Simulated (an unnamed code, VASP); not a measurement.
## One calculation of ZrO2, two programs

Contents of INCAR:

```
SYSTEM = ZrO2
PREC = Accurate
ENCUT = 600
EDIFF = 1E-6
ISMEAR = -1
SIGMA = 0.05
LREAL = .FALSE.
LASPH = .TRUE.
NELM = 120
ALGO = Normal
ISIF = 2
LWAVE = .FALSE.
LCHARG = .FALSE.
GGA = PE
NBANDS = 60
GGA_COMPAT = .FALSE.
```

File KPOINTS:

```
regular mesh
0
G
  4 4 4
  0 0 0
```

Contents of POSCAR:

```
ZrO2
1.0
    5.1487000000      0.0000000000      0.0000000000
    0.0000000000      5.2023000000      0.0000000000
   -0.8477618041      0.0000000000      5.2551587544
Zr O
4 8
Direct
    0.2762000000      0.4603000000      0.7090000000
    0.7238000000      0.9603000000      0.7910000000
    0.7238000000      0.5397000000      0.2910000000
    0.2762000000      0.0397000000      0.2090000000
    0.0694000000      0.1685000000      0.8463000000
    0.9306000000      0.6685000000      0.6537000000
    0.9306000000      0.8315000000      0.1537000000
    0.0694000000      0.3315000000      0.3463000000
    0.4490000000      0.7441000000      0.9792000000
    0.5510000000      0.2441000000      0.5208000000
    0.5510000000      0.2559000000      0.0208000000
    0.4490000000      0.7559000000      0.4792000000
```

The input input.yaml:

```yaml
crystal:
  lattice:
    - [5.1487, 0.0, 0.0]
    - [0.0, 5.2023, 0.0]
    - [-0.8477618041, 0.0, 5.2551587544]
  atoms:
    - { symbol: Zr, position: [0.2762, 0.4603, 0.709] }
    - { symbol: Zr, position: [0.7238, 0.9603, 0.791] }
    - { symbol: Zr, position: [0.7238, 0.5397, 0.291] }
    - { symbol: Zr, position: [0.2762, 0.0397, 0.209] }
    - { symbol: O, position: [0.0694, 0.1685, 0.8463] }
    - { symbol: O, position: [0.9306, 0.6685, 0.6537] }
    - { symbol: O, position: [0.9306, 0.8315, 0.1537] }
    - { symbol: O, position: [0.0694, 0.3315, 0.3463] }
    - { symbol: O, position: [0.449, 0.7441, 0.9792] }
    - { symbol: O, position: [0.551, 0.2441, 0.5208] }
    - { symbol: O, position: [0.551, 0.2559, 0.0208] }
    - { symbol: O, position: [0.449, 0.7559, 0.4792] }
hamiltonian:
  xc: pbe
  pseudopotentials: { kind: paw }
kpoints:
  mp_grid: { grid: [4, 4, 4] }
scf:
  occupations: { method: fermi_dirac, width: 0.05 }
output:
  forces: true
  stress: true
  eigenvalues: true
```

Alike in both runs: task single point; functional PBE; k mesh 4 × 4 × 4; occupations fermi-dirac, width 0.05 eV; no spin polarisation.

|  | VASP | unnamed code |
| --- | --- | --- |
| version | VASP 6.6.1 | unnamed code |
| potentials or method | VASP PAW PBE potentials, release 64 (Zr_sv, O) | unnamed-code PAW |
| plane-wave cutoff (eV) | 600 | 420 |
| valence electrons in the cell | 96 | 96 |

The unnamed code gave:

```
gap on the k mesh at the Fermi level (eV)                     : 3.67
least direct gap on the mesh (eV)                             : 3.74
pressure (GPa)                                                : 4.9
traceless stress, the component that is largest in VASP (GPa) : 0.36
rms of the force components (eV/Å)                            : 0.069
```

**Question.** What did VASP give for the same quantities?

**Answer.** gap on the k mesh at the Fermi level (eV): 3.67; least direct gap on the mesh (eV): 3.74; pressure (GPa): 5.0; traceless stress, the component that is largest in VASP (GPa): 0.36; rms of the force components (eV/Å): 0.069.

Atom by atom the forces differ by 0.007 eV/Å (rms over components). The functional is the same, so the differences come from potentials, cutoffs and numerics.

Run times:

- unnamed code: 3 s of wall time on 4 threads of an Arm Neoverse V2, started by `dft run input.yaml --threads 4 --pin off --max-ram 11264MiB --backend cpu --events-out ev --progress --plain --runs-dir out`.

Each run was timed once on a shared host, so it is rough. A time includes anything else that the run computed. The unnamed code was a development build.
